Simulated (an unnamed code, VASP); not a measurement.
**Two plane-wave programs on HfTe2H**

The input INCAR:

```
PREC     = Accurate       # precision mode
ENCUT    = 400            # plane-wave cutoff, eV
EDIFF    = 1E-6           # SCF threshold, eV
ISMEAR   = 0              # smearing method
SIGMA    = 0.05           # smearing width, eV
LREAL    = F              # projectors in reciprocal space
LASPH    = T              # aspherical terms in the spheres
NELM     = 200            # most SCF steps
ALGO     = Normal         # electronic algorithm
ISIF     = 2              # what is computed and relaxed
LWAVE    = F              # write WAVECAR
LCHARG   = F              # write CHGCAR
ISPIN    = 2              # spin polarisation
MAGMOM   = 0 0 0 1        # initial moments
LORBIT   = 11             # projections on sites
LMAXMIX  = 4              # l up to which the mixer works
LDIPOL   = T            
IDIPOL   = 3            
DIPOL    = 0.5 0.5 0.341
GGA      = PE             # functional
IVDW     = 12             # dispersion correction
NBANDS   = 24             # bands
GGA_COMPAT= F            
NELMDL   = -8
```

KPOINTS

```
Automatic mesh
0
Gamma
  9 9 1
```

The input POSCAR:

```
HfTe2H
1.0
    3.8655174098      0.0000000000      0.0000000000
   -1.9327587049      3.3476362757      0.0000000000
    0.0000000000      0.0000000000     20.7091257610
Hf Te H
1 2 1
Direct
    0.0000000000      0.0000000000      0.2827044921
    0.3333333333      0.6666666667      0.3722574217
    0.3333333333      0.6666666667      0.1931515626
    0.3333333333      1.1666666667      0.5171210936
```

Input for the unnamed code:

```yaml
crystal:
  lattice:
    - [3.8655174098, 0.0, 0.0]
    - [-1.9327587049, 3.3476362757, 0.0]
    - [0.0, 0.0, 20.709125761]
  atoms:
    - { symbol: Hf, position: [0.0, 0.0, 0.2827044921] }
    - { symbol: Te, position: [0.3333333333, 0.6666666667, 0.3722574217] }
    - { symbol: Te, position: [0.3333333333, 0.6666666667, 0.1931515626] }
    - { symbol: H, position: [0.3333333333, 1.1666666667, 0.5171210936], spin: 1.0 }
basis:
  ecutwfc: 420
kpoints:
  mp_grid: { grid: [9, 9, 1] }
hamiltonian:
  xc: pbe
  pseudopotentials: { kind: paw, paw: { folder: soft_1 } }
  dispersion: d3bj
scf:
  occupations: { method: gaussian, width: 0.05 }
output:
  forces: true
  eigenvalues: true
  populations: true
magnetization:
  spin_polarized: true
efield:
  axis: 3
  dipole_correction: true
  ramp_width: 0.04
```

Alike in both runs: task single point; functional PBE; dispersion D3(BJ); k mesh 9 × 9 × 1; occupations gaussian, width 0.05 eV; collinear spin.

|  | VASP | unnamed code |
| --- | --- | --- |
| version | VASP 6.6.1 | unnamed code |
| potentials or method | VASP PAW PBE potentials, release 64 (Hf_pv, Te, H) | scalar-relativistic, plane waves, PAW |
| plane-wave cutoff (eV) | 400 | 420 |
| valence electrons in the cell | 23 | 59 |

```csv
,VASP,unnamed code,unnamed code less VASP
gap on the k mesh at the Fermi level (eV),0.25,0.24,-0.005
least direct gap on the mesh (eV),0.66,0.65,-0.003
rms of the force components (eV/Å),0.016,0.016,+0.0004
net moment per atom (μB),0.25,0.25,0.000
size of the moment on the site where the two differ most (μB),0.38,0.92,+0.539
```

Site moments also hang on the region over which each program counts them. Atom by atom the forces differ by 0.008 eV/Å (rms over components). VASP's potentials hold 23 valence electrons a cell and the unnamed code's 59, so a difference there can come from the potentials and not from the codes. The unnamed code's warnings: stability check not made.

Neither program's run includes spin-orbit coupling.

How long it took:

- unnamed code: 89 s of wall time on 1 thread of an Arm Neoverse V1, started by `dft run input.yaml --threads 1 --pin off --max-ram 3072MiB --backend cpu --events-out ev --progress --plain --runs-dir out`.

Each run was timed once on a shared host, so it is rough. A run may also have computed things that aren't shown. The unnamed code was a development build.
